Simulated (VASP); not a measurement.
# AgBr (Fm-3m) in VASP: dielectric tensor with PBE

Aim: the dielectric tensor of AgBr with PBE.

Program: VASP 6.6.1. These are calculated values, not measurements. Logs are shortened: lines on timing, memory, paths and dates and some standing lists are left out, and cuts for length are marked.

**1. The cell of the first run**

The structure is cubic, space group Fm-3m (No. 225). The conventional cell has a = 5.740 Å, b = 5.740 Å, c = 5.740 Å, α = 90.00°, β = 90.00°, γ = 90.00°. Ag (site symmetry m-3m) has 6 Br at 2.87 Å within 3.8 Å. Within 3.8 Å of Br (site symmetry m-3m) lie 6 Ag at 2.87 Å.

**2. Dielectric tensor, PBE**

Contents of INCAR:

```
ALGO = Normal
EDIFF = 1E-8
ENCUT = 400
GGA = PE
GGA_COMPAT = F
ISIF = 2
ISMEAR = 0
LASPH = T
LCHARG = F
LEPSILON = T
LREAL = F
LWAVE = F
NELM = 120
PREC = Accurate
SIGMA = 0.01
```

Contents of KPOINTS:

```
k-points
0
Gamma
  6 6 6
```

Contents of POSCAR:

```
AgBr
1.0
    0.0000000000      2.8701500000      2.8701500000
    2.8701500000      0.0000000000      2.8701500000
    2.8701500000      2.8701500000      0.0000000000
Ag Br
1 1
Direct
    0.0000000000      0.0000000000      0.0000000000
    0.5000000000      0.5000000000      0.5000000000
```

Potentials or basis: VASP PAW PBE potentials, release 64 (Ag, Br).

The run is started by

```console
$ cat potpaw_PBE.64/Ag/POTCAR potpaw_PBE.64/Br/POTCAR > POTCAR
$ mpirun -np 1 vasp_std > vasp.out
```

OUTCAR:

```text
EDIFF = 1E-8
   ENCUT = 400
   GGA = PE
   ISIF = 2
   ISMEAR = 0
   LASPH = T
   LEPSILON = T
   LREAL = F
   NELM = 120
   PREC = Accurate

 ion  position               nearest neighbor table
   1  0.000  0.000  0.000-   2 2.87   2 2.87   2 2.87   2 2.87   2 2.87   2 2.87
   2  0.500  0.500  0.500-   1 2.87   1 2.87   1 2.87   1 2.87   1 2.87   1 2.87

  LATTYP: Found a face centered cubic cell.
 ALAT       =     5.7403000000

  Lattice vectors:

 A1 = (   0.0000000000,   2.8701500000,   2.8701500000)
 A2 = (   2.8701500000,   0.0000000000,   2.8701500000)
 A3 = (   2.8701500000,   2.8701500000,   0.0000000000)

Analysis of symmetry for initial positions (statically):
=====================================================================
 Subroutine PRICEL returns:
 Original cell was already a primitive cell.

 Routine SETGRP: Setting up the symmetry group for a
 face centered cubic supercell.

 Subroutine GETGRP returns: Found 48 space group operations
 (whereof 48 operations were pure point group operations)
 out of a pool of 48 trial point group operations.

The static configuration has the point symmetry O_h .

Analysis of symmetry for dynamics (positions and initial velocities):
=====================================================================
 Subroutine PRICEL returns:
 Original cell was already a primitive cell.

 Routine SETGRP: Setting up the symmetry group for a
 face centered cubic supercell.

 Subroutine GETGRP returns: Found 48 space group operations
 (whereof 48 operations were pure point group operations)
 out of a pool of 48 trial point group operations.

The dynamic configuration has the point symmetry O_h .

 Subroutine INISYM returns: Found 48 space group operations
 (whereof 48 operations are pure point group operations),
 and found     1 'primitive' translations

----------------------------------------------------------------------------------------

                                     Primitive cell

  volume of cell :      47.2872

  direct lattice vectors                    reciprocal lattice vectors
     0.000000000  2.870150000  2.870150000    -0.174206923  0.174206923  0.174206923
     2.870150000  0.000000000  2.870150000     0.174206923 -0.174206923  0.174206923
     2.870150000  2.870150000  0.000000000     0.174206923  0.174206923 -0.174206923

  length of vectors
     4.059005056  4.059005056  4.059005056     0.301735242  0.301735242  0.301735242

  position of ions in fractional coordinates (direct lattice)
     0.000000000  0.000000000  0.000000000
     0.500000000  0.500000000  0.500000000

  ion indices of the primitive-cell ions
   primitive index   ion index
                 1           1
                 2           2

----------------------------------------------------------------------------------------

 KPOINTS: k-points

Automatic generation of k-mesh.
 Grid dimensions read from file:
 generate k-points for:    6    6    6

 Generating k-lattice:

  Cartesian coordinates                     Fractional coordinates (reciprocal lattice)
    -0.029034487  0.029034487  0.029034487     0.166666667  0.000000000  0.000000000
     0.029034487 -0.029034487  0.029034487     0.000000000  0.166666667  0.000000000
     0.029034487  0.029034487 -0.029034487     0.000000000  0.000000000  0.166666667

  Length of vectors
     0.050289207  0.050289207  0.050289207

  Shift w.r.t. Gamma in fractional coordinates (k-lattice)
     0.000000000  0.000000000  0.000000000

 Subroutine IBZKPT returns following result:
 ===========================================

 Found     16 irreducible k-points:

 Following reciprocal coordinates:
[... 65 lines left out ...]
   LRPA    =     F    only Hartree local field effects (RPA)
 non-spin polarized calculation
 Gauss-broadening in eV      SIGMA  =   0.01
  energy-cutoff  :      400.00
  volume of cell :       47.29
 maximum number of plane-waves:       881
 NGX is ok and might be reduce to    28

--------------------------------------- Ionic step        1  -------------------------------------------

 number of electron      17.9999998 magnetization

 E-fermi :   3.7351     XC(G=0):  -9.8602

 val. band max:        3.6227782828   @ k =   0.5000   0.0000   0.0000
 cond. band min:       4.2929888318   @ k =   0.0000   0.0000   0.0000
 fundamental gap:      0.6702105491
 Fermi energy:         3.7351034396

 k-point     1 :       0.0000    0.0000    0.0000
  band No.  band energies     occupation
      1     -11.4598      2.00000
      2       0.8243      2.00000
      3       0.8243      2.00000
      4       0.8243      2.00000
      5       0.8245      2.00000
      6       0.8245      2.00000
      7       1.6882      2.00000
      8       1.6882      2.00000
      9       1.6882      2.00000
     10       4.2930      0.00000
     11      13.5346      0.00000
     12      13.5346      0.00000
     13      13.5346      0.00000
[... 226 lines left out ...]
  band No.  band energies     occupation
      1     -10.9571      2.00000
      2      -0.5201      2.00000
      3      -0.3855      2.00000
      4      -0.0578      2.00000
      5       1.2355      2.00000
      6       1.2414      2.00000
      7       1.2439      2.00000
      8       1.3164      2.00000
      9       1.9876      2.00000
     10       6.6367      0.00000
     11      10.8854      0.00000
     12      11.8209      0.00000
     13      11.8901      0.00000

  FORCE on cell =-STRESS in cart. coord.  units (eV):
  Direction    XX          YY          ZZ          XY          YZ          ZX
  --------------------------------------------------------------------------------------
  -------------------------------------------------------------------------------------
  Total        0.6184989      0.6184989      0.6184989      0.0000000      0.0000000      0.0000000
  in kB       20.9558714     20.9558714     20.9558714      0.0000000      0.0000000      0.0000000
  external PRESSURE =      20.9558714 kB  Pullay stress =       0.0000000 kB

 VOLUME and BASIS-vectors are now :
 -----------------------------------------------------------------------------
  energy-cutoff  :      400.00
  volume of cell :       47.29
      direct lattice vectors                 reciprocal lattice vectors
     0.000000000  2.870150000  2.870150000    -0.174206923  0.174206923  0.174206923
     2.870150000  0.000000000  2.870150000     0.174206923 -0.174206923  0.174206923
     2.870150000  2.870150000  0.000000000     0.174206923  0.174206923 -0.174206923

 POSITION                                       TOTAL-FORCE (eV/Angst)
 -----------------------------------------------------------------------------------
      0.00000      0.00000      0.00000        -0.000000     -0.000000     -0.000000
      2.87015      2.87015      2.87015         0.000000      0.000000      0.000000
 -----------------------------------------------------------------------------------
    total drift:                                0.000000      0.000000      0.000000

  FREE ENERGIE OF THE ION-ELECTRON SYSTEM (eV)
  ---------------------------------------------------
  free  energy   TOTEN  =        -4.9812085239 eV

  energy  without entropy=       -4.9812085239  energy(sigma->0) =       -4.98120852

 HEAD OF MICROSCOPIC STATIC DIELECTRIC TENSOR (INDEPENDENT PARTICLE, excluding Hartree and local field effects)
 ------------------------------------------------------
           6.493151     0.000000    -0.000000
           0.000000     6.493151     0.000000
          -0.000000     0.000000     6.493151
 ------------------------------------------------------

 Free energy of the ion-electron system (eV)
  ---------------------------------------------------
  ---------------------------------------------------
  free energy    TOTEN  =        -0.72634773 eV

  energy without entropy =       -0.72634773

------------------------ aborting loop because EDIFF is reached ----------------------------------------

--------------------------------------- Ionic step        2  -------------------------------------------

------------------------ aborting loop because EDIFF is reached ----------------------------------------

--------------------------------------- Ionic step        3  -------------------------------------------

 Free energy of the ion-electron system (eV)
  ---------------------------------------------------
  ---------------------------------------------------
  free energy    TOTEN  =        -0.72634942 eV

  energy without entropy =       -0.72634942

------------------------ aborting loop because EDIFF is reached ----------------------------------------

 PIEZOELECTRIC TENSOR FIELD DIRECTION 3  (e Angst)
 -----------------------------------------------------------------------------
     0.00076  0.00000  0.00000           (  0.00000  0.00000  0.00000)
     0.00000  0.00076 -0.00000           (  0.00000  0.00000  0.00000)
     0.00000 -0.00000 -0.00295           (  0.00000  0.00000  0.00006)

 PIEZOELECTRIC TENSOR FIELD DIRECTION 3  (C/m^2)
 -----------------------------------------------------------------------------
     0.00026  0.00000  0.00000
     0.00000  0.00026 -0.00000
     0.00000 -0.00000 -0.00100

 MACROSCOPIC STATIC DIELECTRIC TENSOR (including local field effects in DFT)
 ------------------------------------------------------
           6.234983    -0.000000     0.000000
           0.000000     6.234983     0.000000
          -0.000000     0.000000     6.234983
 ------------------------------------------------------

 PIEZOELECTRIC TENSOR (including local field effects)  for field in x, y, z        (e  Angst)
          XX          YY          ZZ          XY          YZ          ZX
  --------------------------------------------------------------------------------
  x     0.00000     0.00000     0.00000     0.00000     0.00000     0.00000
  y     0.00000     0.00000     0.00000     0.00000     0.00000     0.00000
  z     0.00000     0.00000     0.00000     0.00000     0.00000     0.00000

 PIEZOELECTRIC TENSOR (including local field effects)  for field in x, y, z        (C/m^2)
          XX          YY          ZZ          XY          YZ          ZX
  --------------------------------------------------------------------------------
  x     0.00000     0.00000     0.00000     0.00000     0.00000     0.00000
  y     0.00000     0.00000     0.00000     0.00000     0.00000     0.00000
  z     0.00000     0.00000     0.00000     0.00000     0.00000     0.00000

 BORN EFFECTIVE CHARGES (including local field effects) (in |e|, cummulative output)
 ---------------------------------------------------------------------------------
 ion    1
    1     1.54071     0.00000     0.00000
    2     0.00000     1.54071     0.00000
    3     0.00000     0.00000     1.54071
 ion    2
    1    -1.54071     0.00000     0.00000
    2     0.00000    -1.54071     0.00000
    3     0.00000     0.00000    -1.54071
```

Run time: 88 s. Hardware: 1 thread of AMD EPYC 7R43 (Zen 3), shared host; peak memory 0.15 GiB.

Results:

```
Band gap on the k mesh                  : 0.67 eV (least direct gap 2.60 eV)
Electronic dielectric tensor (diagonal) : 6.23
Born charges (mean of the diagonal)     : Ag +1.54; Br -1.54 e
```

Levels at points of the mesh, in eV from the valence-band top:
```tsv
k point	band 6	band 7	band 8	band 9	band 10	band 11	band 12	band 13
(0.00, 0.00, 0.00)	-2.80	-1.93	-1.93	-1.93	0.67	9.91	9.91	9.91
(0.50, 0.00, 0.00)	-2.49	-2.15	0.00	0.00	3.73	6.59	6.76	6.76
(0.50, 0.50, 0.00)	-2.64	-2.39	-2.39	-2.29	1.60	7.05	9.06	11.04
```

Electronic dielectric tensor:
```
6.23 0.00 0.00
0.00 6.23 0.00
0.00 0.00 6.23
```

Born effective charge tensors (e):
atom 1, Ag
```
1.54 0.00 0.00
0.00 1.54 0.00
0.00 0.00 1.54
```
atom 2, Br
```
-1.54  0.00  0.00
 0.00 -1.54  0.00
 0.00  0.00 -1.54
```

Caveat: the gap is small at this level, which inflates the dielectric constant; semilocal functionals underestimate gaps, and a narrow one can read as zero. A k mesh can miss the band edges.
